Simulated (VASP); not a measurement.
# In3SbAs2 (Imm2) in VASP: further runs

Runs on In3SbAs2. Level: r2SCAN. Tasks: single point.

Everything below comes from runs of VASP 6.6.1. Logs are shortened: lines on timing, memory, paths and dates and some standing lists are left out, and cuts for length are marked.

### 1 The cell of the first run

Symmetry: Imm2, No. 44, orthorhombic system. Conventional cell: a = 4.337 Å, b = 13.010 Å, c = 6.124 Å, α = 90.00°, β = 90.00°, γ = 90.00°. Within 3.4 Å of As (site symmetry m) lie 4 In at 2.60 to 2.62 Å. Within 3.4 Å of In (site symmetry m) lie 3 As at 2.60 to 2.62 Å and 1 Sb at 2.77 Å. In (site symmetry mm2) has 2 As at 2.60 Å and 2 Sb at 2.74 Å within 3.4 Å. Within 3.6 Å of Sb (site symmetry mm2) lie 4 In at 2.74 to 2.77 Å.

### 2 Single point, r2SCAN (28.80 Å³/atom)

POSCAR reads:

```
In3SbAs2
1.0
   -2.1685517568      6.5050393637      3.0621688093
    2.1685517568     -6.5050393637      3.0621688093
    2.1685517568      6.5050393637     -3.0621688093
As In Sb
2 3 1
Direct
    0.3324506013      0.0007186254      0.3317319759
    0.6689866495      0.0007186254      0.6682680241
    0.5645207638      0.7392722332      0.8252485307
    0.9140237025      0.7392722332      0.1747514693
    0.2720702195      0.7720702195      0.5000000000
   -0.0020519367     -0.0020519367      0.0000000000
```

INCAR.step1 reads:

```
SYSTEM = In3SbAs2
PREC = Accurate
ENCUT = 520
ISMEAR = -1
SIGMA = 0.02
LREAL = .FALSE.
LASPH = .TRUE.
NELM = 100
NBANDS = 36
GGA = PE
ALGO = Normal
EDIFF = 1E-4
LWAVE = .TRUE.
LCHARG = .FALSE.
```

INCAR.step2 reads:

```
SYSTEM = In3SbAs2
PREC = Accurate
ENCUT = 520
EDIFF = 1E-6
ISMEAR = -1
SIGMA = 0.02
LREAL = .FALSE.
LASPH = .TRUE.
NELM = 100
ALGO = Normal
ISIF = 2
LWAVE = .FALSE.
LCHARG = .FALSE.
METAGGA = R2SCAN
LMIXTAU = .TRUE.
NBANDS = 36
ISTART = 1
```

KPOINTS reads:

```
Automatic mesh
0
G
  6 6 6
  0 0 0
```

Potentials or basis: VASP PAW PBE potentials, release 64 (As, In_d, Sb).

The run is started by

```sh
> cat potpaw_PBE.64/As/POTCAR potpaw_PBE.64/In_d/POTCAR potpaw_PBE.64/Sb/POTCAR > POTCAR
> cp INCAR.step1 INCAR
> mpirun -np 1 vasp_std > vasp.out
> cp INCAR.step2 INCAR
> mpirun -np 1 vasp_std > vasp.out
```

OUTCAR:

```text
SYSTEM = In3SbAs2
   PREC = Accurate
   ENCUT = 520
   EDIFF = 1E-6
   ISMEAR = -1
   LREAL = .FALSE.
   LASPH = .TRUE.
   NELM = 100
   ISIF = 2
   METAGGA = R2SCAN
   ISTART = 1

 ion  position               nearest neighbor table
   1  0.332  0.001  0.332-   4 2.60   5 2.60   3 2.62   3 2.62
   2  0.669  0.001  0.668-   3 2.60   5 2.60   4 2.62   4 2.62
   3  0.565  0.739  0.825-   2 2.60   1 2.62   1 2.62   6 2.77
   4  0.914  0.739  0.175-   1 2.60   2 2.62   2 2.62   6 2.77
   5  0.272  0.772  0.500-   1 2.60   2 2.60   6 2.74   6 2.74
   6  0.998  0.998  0.000-   5 2.74   5 2.74   4 2.77   3 2.77

  LATTYP: Found a body centered orthorhombic cell.
 ALAT       =     4.3371035136
 B/A-ratio  =     1.4120801128
 C/A-ratio  =     2.9997159825

  Lattice vectors:

 A1 = (   2.1685517568,  -6.5050393637,  -3.0621688093)
 A2 = (  -2.1685517568,  -6.5050393637,   3.0621688093)
 A3 = (  -2.1685517568,   6.5050393637,  -3.0621688093)

Analysis of symmetry for initial positions (statically):
=====================================================================
 Subroutine PRICEL returns:
 Original cell was already a primitive cell.

 Routine SETGRP: Setting up the symmetry group for a
 body centered orthorhombic supercell.

 Subroutine GETGRP returns: Found  4 space group operations
 (whereof  4 operations were pure point group operations)
 out of a pool of  8 trial point group operations.

The static configuration has the point symmetry C_2v.

Analysis of symmetry for dynamics (positions and initial velocities):
=====================================================================
 Subroutine PRICEL returns:
 Original cell was already a primitive cell.

 Routine SETGRP: Setting up the symmetry group for a
 body centered orthorhombic supercell.

 Subroutine GETGRP returns: Found  4 space group operations
 (whereof  4 operations were pure point group operations)
 out of a pool of  8 trial point group operations.

The dynamic configuration has the point symmetry C_2v.

 Subroutine INISYM returns: Found  4 space group operations
 (whereof  4 operations are pure point group operations),
 and found     1 'primitive' translations

----------------------------------------------------------------------------------------

                                     Primitive cell

  volume of cell :     172.7861

  direct lattice vectors                    reciprocal lattice vectors
[... 98 lines left out ...]
   NSW    =      0    number of steps for IOM
   IBRION =     -1    ionic relax: 0-MD 1-quasi-New 2-CG
   NFREE  =      0    steps in history (QN), initial steepest desc. (CG)
   ISIF   =      2    stress and relaxation
   ISYM   =      2    0-nonsym 1-usesym 2-fastsym
   POTIM  = 0.5000    time-step for ionic-motion
   TEBEG  =    0.0;   TEEND  =   0.0 temperature during run
   PSTRESS=    0.0 pullay stress
   NELECT =      54.0000    total number of electrons
   NUPDOWN=      -1.0000    fix difference up-down
   EMIN   =  10.00;   EMAX   =-10.00  energy-range for DOS
   EFERMI =   0.00;   METHOD = LEGACY
   ISMEAR =    -1;   SIGMA  =   0.02  broadening in eV -4-tet -1-fermi 0-gaus
   EFERMI_NEDOS =   21; number of points for ismear=-14 and -15
   IALGO  =     38    algorithm
   IMIX   =      4    mixing-type and parameters
     AMIX     =   0.40;   BMIX     =  1.00
     AMIX_MAG =   1.60;   BMIX_MAG =  1.00
  volume/ion in A,a.u.               =      28.80       194.34
  Fermi-wavevector in a.u.,A,eV,Ry     =   1.110972  2.099433 16.793112  1.234259
  Thomas-Fermi vector in A             =   2.247530
   LORBIT       =      0    0 simple, 1 ext, 2 COOP (PROOUT), +10 PAW based schemes
   METAGGA = R2SCAN    functional components
   LHFCALC =     F    Hartree Fock is set to
   AEXX    =    0.0000 exact exchange contribution
   IVDW    =     0    specifies the selected vdW correction
   LEPSILON=     F    determine dielectric tensor
   LRPA    =     F    only Hartree local field effects (RPA)
 non-spin polarized calculation
  energy-cutoff  :      520.00
  volume of cell :      172.79
 maximum number of plane-waves:      4696
   NGX = 27   NGY = 27   NGZ = 27

 number of electron      54.0000002 magnetization

 Free energy of the ion-electron system (eV)
  ---------------------------------------------------
  ext. energy  EPLUGINS =         0.00000000
  ---------------------------------------------------
  free energy    TOTEN  =      -124.67596629 eV

  energy without entropy =     -124.67595445  energy(sigma->0) =     -124.67596037

 E-fermi :   5.0894     XC(G=0):  -9.6579

 val. band max:        4.9761993676   @ k =   0.0000   0.0000   0.0000
 cond. band min:       5.1963677231   @ k =   0.0000   0.0000   0.0000
 fundamental gap:      0.2201683555
 Fermi energy:         5.0894287105

 k-point     1 :       0.0000    0.0000    0.0000
  band No.  band energies     occupation
      1     -10.3360      2.00000
      2     -10.2742      2.00000
      3     -10.1658      2.00000
      4     -10.1644      2.00000
      5     -10.1534      2.00000
      6     -10.1049      2.00000
[... 925 lines left out ...]
     35      10.1642      0.00000
     36      10.7183      0.00000

 [... further k-points ...]

------------------------ aborting loop because EDIFF is reached ----------------------------------------

  FORCE on cell =-STRESS in cart. coord.  units (eV):
  Direction    XX          YY          ZZ          XY          YZ          ZX
  --------------------------------------------------------------------------------------
  -------------------------------------------------------------------------------------
  Total        3.9970731      4.0057034      3.9747940      0.0000000      0.0000000      0.0000000
  in kB       37.0632784     37.1433034     36.8566931      0.0000000      0.0000000      0.0000000
  external PRESSURE =      37.0210916 kB  Pullay stress =       0.0000000 kB

 VOLUME and BASIS-vectors are now :
 -----------------------------------------------------------------------------
  energy-cutoff  :      520.00
  volume of cell :      172.79
      direct lattice vectors                 reciprocal lattice vectors
    -2.168551757  6.505039364  3.062168809     0.000000000  0.076863486  0.163282964
     2.168551757 -6.505039364  3.062168809     0.230568626  0.000000000  0.163282964
     2.168551757  6.505039364 -3.062168809     0.230568626  0.076863486  0.000000000

 POSITION                                       TOTAL-FORCE (eV/Angst)
 -----------------------------------------------------------------------------------
     -0.00000      4.31586      0.00440         0.000000      0.002088      0.033525
      0.00000      8.69422      0.00440         0.000000     -0.002088      0.033525
      2.16855      4.23151      1.46538         0.000000     -0.000803     -0.028729
     -0.00000      2.27353      4.52755         0.000000      0.000803     -0.028729
      2.16855      0.00000      1.66625         0.000000      0.000000      0.034816
      0.00000      0.00000      6.11177        -0.000000      0.000000     -0.044407
 -----------------------------------------------------------------------------------
    total drift:                                0.000058      0.000158      0.000657

  FREE ENERGIE OF THE ION-ELECTRON SYSTEM (eV)
  ---------------------------------------------------
  free  energy   TOTEN  =      -124.6759662935 eV

  energy  without entropy=     -124.6759544527  energy(sigma->0) =     -124.67596037
```

OUTCAR.step1:

```text
SYSTEM = In3SbAs2
   PREC = Accurate
   ENCUT = 520
   ISMEAR = -1
   LREAL = .FALSE.
   LASPH = .TRUE.
[... 1173 lines left out ...]
     -0.00000      2.27353      4.52755        -0.000000     -0.014896     -0.025386
      2.16855      0.00000      1.66625         0.000000     -0.000000      0.034264
      0.00000      0.00000      6.11177        -0.000000      0.000000     -0.070435
 -----------------------------------------------------------------------------------
    total drift:                               -0.000001     -0.000001      0.000775

  FREE ENERGIE OF THE ION-ELECTRON SYSTEM (eV)
  ---------------------------------------------------
  free  energy   TOTEN  =       -22.0260503184 eV

  energy  without entropy=      -22.0257252748  energy(sigma->0) =      -22.02588780
```

It took 20 min on 1 thread of Intel Xeon 6975P-C (Granite Rapids), shared host; peak memory 0.64 GiB.

What came out:

- Free energy: -124.6760 eV
- Pressure: 3.7 GPa
- Largest force: 0.044 eV/Å
- Band gap on the k mesh: 0.22 eV

Forces in eV/Å, atoms in the order of the input:
```
As   0.000  0.002  0.034
As   0.000 -0.002  0.034
In   0.000 -0.001 -0.029
In   0.000  0.001 -0.029
In   0.000  0.000  0.035
Sb   0.000  0.000 -0.044
```

Caveat: the cell stands under pressure; the PAW data sets were made with another functional, which shifts forces and pressure a little; spin-orbit coupling is left out, which moves the levels of the heavy elements.

### 3 Single point, r2SCAN (29.72 Å³/atom)

This run uses another cell than the first one, of 29.72 Å³/atom.

POSCAR: that of step 2 with these lines changed.

```diff
@@ -2,5 +2,5 @@
 1.0
-   -2.1685517568      6.5050393637      3.0621688093
-    2.1685517568     -6.5050393637      3.0621688093
-    2.1685517568      6.5050393637     -3.0621688093
+   -2.1913802950      6.5735184946      3.0944045341
+    2.1913802950     -6.5735184946      3.0944045341
+    2.1913802950      6.5735184946     -3.0944045341
 As In Sb
```

INCAR.step1 is that of step 2.

INCAR.step2: that of step 2 with these lines changed.

```diff
@@ -12,5 +12,7 @@
 LWAVE = .FALSE.
-LCHARG = .FALSE.
+LCHARG = .TRUE.
 METAGGA = R2SCAN
 LMIXTAU = .TRUE.
+LELF = .TRUE.
+LVHAR = .TRUE.
 NBANDS = 36
```

KPOINTS reads:

```
regular mesh
0
G
  6 6 6
  0 0 0
```

Potentials or basis: VASP PAW PBE potentials, release 64 (As, In_d, Sb).

The run is started by

```sh
> cat potpaw_PBE.64/As/POTCAR potpaw_PBE.64/In_d/POTCAR potpaw_PBE.64/Sb/POTCAR > POTCAR
> cp INCAR.step1 INCAR
> mpirun -np 1 vasp_std > vasp.out
> cp INCAR.step2 INCAR
> mpirun -np 1 vasp_std > vasp.out
```

OUTCAR:

```text
SYSTEM = In3SbAs2
   PREC = Accurate
   ENCUT = 520
   EDIFF = 1E-6
   ISMEAR = -1
   LREAL = .FALSE.
   LASPH = .TRUE.
   NELM = 100
   ISIF = 2
   METAGGA = R2SCAN
   ISTART = 1

 ion  position               nearest neighbor table
   1  0.332  0.001  0.332-   4 2.62   5 2.63   3 2.64   3 2.64
   2  0.669  0.001  0.668-   3 2.62   5 2.63   4 2.64   4 2.64
   3  0.565  0.739  0.825-   2 2.62   1 2.64   1 2.64   6 2.80
   4  0.914  0.739  0.175-   1 2.62   2 2.64   2 2.64   6 2.80
   5  0.272  0.772  0.500-   1 2.63   2 2.63   6 2.77   6 2.77
   6  0.998  0.998  0.000-   5 2.77   5 2.77   4 2.80   3 2.80

  LATTYP: Found a body centered orthorhombic cell.
 ALAT       =     4.3827605900
 B/A-ratio  =     1.4120801128
 C/A-ratio  =     2.9997159825

  Lattice vectors:

 A1 = (   2.1913802950,  -6.5735184946,  -3.0944045341)
 A2 = (  -2.1913802950,  -6.5735184946,   3.0944045341)
 A3 = (  -2.1913802950,   6.5735184946,  -3.0944045341)

Analysis of symmetry for initial positions (statically):
=====================================================================
 Subroutine PRICEL returns:
 Original cell was already a primitive cell.
[... 181 lines left out ...]
 fundamental gap:      0.0502864850
 Fermi energy:         4.6711598989

 k-point     1 :       0.0000    0.0000    0.0000
  band No.  band energies     occupation
      1     -10.5817      2.00000
      2     -10.5266      2.00000
      3     -10.4326      2.00000
      4     -10.4303      2.00000
      5     -10.4191      2.00000
      6     -10.3776      2.00000
[... 925 lines left out ...]
     35       9.7545      0.00000
     36      10.3200      0.00000

 [... further k-points ...]

------------------------ aborting loop because EDIFF is reached ----------------------------------------

  FORCE on cell =-STRESS in cart. coord.  units (eV):
  Direction    XX          YY          ZZ          XY          YZ          ZX
  --------------------------------------------------------------------------------------
  -------------------------------------------------------------------------------------
  Total        1.8755982      1.8681103      1.8510446      0.0000000      0.0000000      0.0000000
  in kB       16.8537938     16.7865083     16.6331591      0.0000000      0.0000000      0.0000000
  external PRESSURE =      16.7578204 kB  Pullay stress =       0.0000000 kB

 VOLUME and BASIS-vectors are now :
 -----------------------------------------------------------------------------
  energy-cutoff  :      520.00
  volume of cell :      178.30
      direct lattice vectors                 reciprocal lattice vectors
    -2.191380295  6.573518495  3.094404534     0.000000000  0.076062766  0.161581976
     2.191380295 -6.573518495  3.094404534     0.228166695  0.000000000  0.161581976
     2.191380295  6.573518495 -3.094404534     0.228166695  0.076062766  0.000000000

 POSITION                                       TOTAL-FORCE (eV/Angst)
 -----------------------------------------------------------------------------------
     -0.00000      4.36129      0.00445        -0.000000      0.000442      0.016499
      0.00000      8.78574      0.00445        -0.000000     -0.000442      0.016499
      2.19138      4.27605      1.48081         0.000000      0.000221     -0.013874
     -0.00000      2.29746      4.57521         0.000000     -0.000221     -0.013874
      2.19138      0.00000      1.68379        -0.000000      0.000000      0.013012
      0.00000      0.00000      6.17611        -0.000000      0.000000     -0.018262
 -----------------------------------------------------------------------------------
    total drift:                                0.000057      0.000153     -0.000266

  FREE ENERGIE OF THE ION-ELECTRON SYSTEM (eV)
  ---------------------------------------------------
  free  energy   TOTEN  =      -124.7689434185 eV

  energy  without entropy=     -124.7686812788  energy(sigma->0) =     -124.76881235
```

OSZICAR.step1:

```text
N       E                     dE             d eps       ncg     rms          rms(c)
DAV:   1     0.488834224209E+03    0.48883E+03   -0.23789E+04  3312   0.162E+03
DAV:   2     0.345348031018E+02   -0.45430E+03   -0.44248E+03  3320   0.410E+02
DAV:   3    -0.200065964661E+02   -0.54541E+02   -0.53636E+02  3952   0.160E+02
DAV:   4    -0.227345419745E+02   -0.27279E+01   -0.27170E+01  4040   0.367E+01
DAV:   5    -0.228472122239E+02   -0.11267E+00   -0.11264E+00  4716   0.728E+00    0.798E+00
DAV:   6    -0.222261697817E+02    0.62104E+00   -0.10826E+00  4396   0.118E+01    0.444E+00
DAV:   7    -0.221819851132E+02    0.44185E-01   -0.63025E-01  5116   0.433E+00    0.114E+00
DAV:   8    -0.221794975626E+02    0.24876E-02   -0.68844E-02  4820   0.256E+00    0.524E-01
DAV:   9    -0.221807665112E+02   -0.12689E-02   -0.82178E-03  4684   0.777E-01    0.276E-01
DAV:  10    -0.221815759124E+02   -0.80940E-03   -0.12518E-03  3664   0.187E-01    0.121E-01
DAV:  11    -0.221818402018E+02   -0.26429E-03   -0.30631E-04  3172   0.104E-01    0.174E-02
DAV:  12    -0.221818432290E+02   -0.30273E-05   -0.30009E-05  2192   0.644E-02
   1 F= -.22181843E+02 E0= -.22181678E+02  d E =-.330391E-03
```

It took 19 min on 1 thread of Intel Xeon 6975P-C (Granite Rapids), shared host; peak memory 0.64 GiB.

Results:

| Item | Value |
| --- | --- |
| Free energy | -124.7689 eV |
| Pressure | 1.7 GPa |
| Largest force | 0.018 eV/Å |
| Band gap on the k mesh | 0.05 eV |

Forces in eV/Å, atoms in the order of the input:
```
As   0.000  0.000  0.016
As   0.000  0.000  0.016
In   0.000  0.000 -0.014
In   0.000  0.000 -0.014
In   0.000  0.000  0.013
Sb   0.000  0.000 -0.018
```

Caveat: the PAW data sets were made with another functional, which shifts forces and pressure a little; spin-orbit coupling is left out, which moves the levels of the heavy elements.
